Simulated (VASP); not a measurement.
Here is a VASP 6.6.1 calculation.

File INCAR:

```
ALGO = Normal ; DIPOL = 0.5 0.5 0.497
EDIFF = 1E-6 ; ENCUT = 420
GGA = PE ; GGA_COMPAT = False
IDIPOL = 3 ; ISIF = 2
ISMEAR = 0 ; IVDW = 12
LASPH = True ; LCHARG = True
LDIPOL = True ; LELF = True
LREAL = False ; LVACPOTAV = True
LVHAR = True ; LWAVE = False
NBANDS = 13 ; NELM = 120
NELMDL = -8 ; PREC = Accurate
SIGMA = 0.02
```

Contents of KPOINTS:

```
k-points
0
Gamma
  9 9 1
```

File POSCAR:

```
BAsH2
1.0
    3.5800000000      0.0000000000      0.0000000000
   -1.7900000000      3.1003709455      0.0000000000
    0.0000000000      0.0000000000     32.0000000000
B As H
1 1 2
Direct
    0.3333333333      0.6666666667      0.5080885578
    0.6666666667      0.3333333333      0.4907378435
    0.3333333333      0.6666666667      0.5431625941
    0.6666666667      0.3333333333      0.4463813441
```

Potentials or basis: VASP PAW PBE potentials, release 64 (B, As, H).

Run with:

```sh
$ cat potpaw_PBE.64/B/POTCAR potpaw_PBE.64/As/POTCAR potpaw_PBE.64/H/POTCAR > POTCAR
$ mpirun -np 1 vasp_std > vasp.out
```

(1) What does it give for the largest force?

(2) Predict the band gap on the k mesh.

Answers

(1) 2.422 eV/Å.

(2) 2.82 eV.

Time and hardware: the PBE+D3(BJ) single point behind this (4 atoms in its input) needed 84 s (wall time) on one MPI rank of Intel Xeon 8481C. The host was shared, so the time is rough.
